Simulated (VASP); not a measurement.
Wanted: the native input for a VASP 6.6.1 run.

* Task: single point
* Functional: PBE
* Potentials or basis: VASP PAW PBE potentials, release 64 (Ta_pv, N)
* Cutoff: 520 eV
* k mesh: 6 × 6 × 2
* Occupations: gaussian, width 0.1 eV
* Spin: no spin polarisation
* Dipole correction: no
* Further INCAR settings: ALGO = Normal; EDIFF = 1e-06; NBANDS = 38

The structure of Ta4N3 lies in POSCAR:

```
Ta4N3
1.0
    4.3064384700      0.0000000000      0.0000000000
   -2.1532192300      3.7294851100      0.0000000000
    0.0000000000      0.0000000000      7.5125056000
Ta N
4 3
Direct
    0.0000000000      0.0000000000      0.5000000000
    0.0000000000      0.0000000000      0.0000000000
    0.0000000000      0.0000000000      0.2435982300
    0.0000000000      0.0000000000      0.7564017700
    0.5000000000      0.0000000000      0.0000000000
    0.0000000000      0.5000000000      0.0000000000
    0.5000000000      0.5000000000      0.0000000000
```

The cell was generated, and may not be a known phase.

These files were run (other wordings do the same):

INCAR

```
PREC = Accurate
ENCUT = 520
EDIFF = 1E-6
ISMEAR = 0
SIGMA = 0.1
LREAL = False
LASPH = True
NELM = 80
ALGO = Normal
ISIF = 2
LWAVE = False
LCHARG = False
GGA = PE
NBANDS = 38
```

KPOINTS

```
Automatic mesh
0
Gamma
  6 6 2
```

Potentials or basis: VASP PAW PBE potentials, release 64 (Ta_pv, N).

Launch:

```sh
$ cat potpaw_PBE.64/Ta_pv/POTCAR potpaw_PBE.64/N/POTCAR > POTCAR
$ mpirun -np 1 vasp_std > vasp.out
```

Results of the run:

```json
{
 "Pressure": "82.1 GPa",
 "Largest force": "13.422 eV/Å",
 "Band gap on the k mesh": "zero (an odd number of electrons rules out a gap without spin polarisation)"
}
```

Caveat: the k points lie up to 0.42 Å⁻¹ apart, too coarse for converged energies and pressures of a metal; atoms lie so close that the PAW spheres overlap strongly, which falsifies energies and pressures; spin-orbit coupling is left out, which moves the levels of the heavy elements; forces of over 1 eV/Å act on the atoms, so gaps and moduli don't describe the material at rest.

Run time: 2.2 min on 1 thread of Intel Xeon 8259CL (shared host), peak memory 0.25 GiB.
